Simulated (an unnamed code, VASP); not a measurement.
Zr: VASP beside the unnamed code

The input INCAR:

```
PREC     = Accurate       # precision mode
ENCUT    = 500            # plane-wave cutoff, eV
EDIFF    = 1E-6           # SCF threshold, eV
ISMEAR   = 0              # smearing method
SIGMA    = 0.1            # smearing width, eV
LREAL    = F              # projectors in reciprocal space
LASPH    = T              # aspherical terms in the spheres
NELM     = 120            # most SCF steps
ALGO     = Normal         # electronic algorithm
ISIF     = 2              # what is computed and relaxed
LWAVE    = F              # write WAVECAR
LCHARG   = T              # write CHGCAR
GGA      = PE             # functional
LELF     = T              # ELF
LVHAR    = T            
NBANDS   = 12             # bands
GGA_COMPAT= F
```

Contents of KPOINTS:

```
regular mesh
0
Gamma
  14 14 14
```

The input POSCAR:

```
Zr
1.0
   -1.8100000000      1.8100000000      1.8100000000
    1.8100000000     -1.8100000000      1.8100000000
    1.8100000000      1.8100000000     -1.8100000000
Zr
1
Direct
   -0.0203701657      0.0028370166      0.0140745856
```

Input for the unnamed code:

```yaml
crystal:
  lattice:
    - [-1.81, 1.81, 1.81]
    - [1.81, -1.81, 1.81]
    - [1.81, 1.81, -1.81]
  atoms:
    - { symbol: Zr, position: [-0.0203701657, 0.0028370166, 0.0140745856] }
basis:
  ecutwfc: 420
kpoints:
  mp_grid: { grid: [14, 14, 14] }
hamiltonian:
  xc: pbe
scf:
  occupations: { method: gaussian, width: 0.1 }
output:
  forces: true
  stress: true
  eigenvalues: true
```

Change from the starting cell: one atom moved.

Alike in both runs: task single point; functional PBE; k mesh 14 × 14 × 14; occupations gaussian, width 0.1 eV; no spin polarisation.

|  | VASP | unnamed code |
| --- | --- | --- |
| version | VASP 6.6.1 | unnamed code |
| potentials or method | VASP PAW PBE potentials, release 64 (Zr_sv), cutoff 500 eV | scalar-relativistic, plane waves, PAW |
| valence electrons in the cell | 12 | 12 |

```csv
,VASP,unnamed code,unnamed code less VASP
gap on the k mesh at the Fermi level (eV),none,none,-
pressure (GPa),-3.2,-3.2,-0.04
```

A gap of «none» marks a metal or a gap that the smearing closes. With one functional, cell and mesh, what is left measures potentials, basis and numerics.
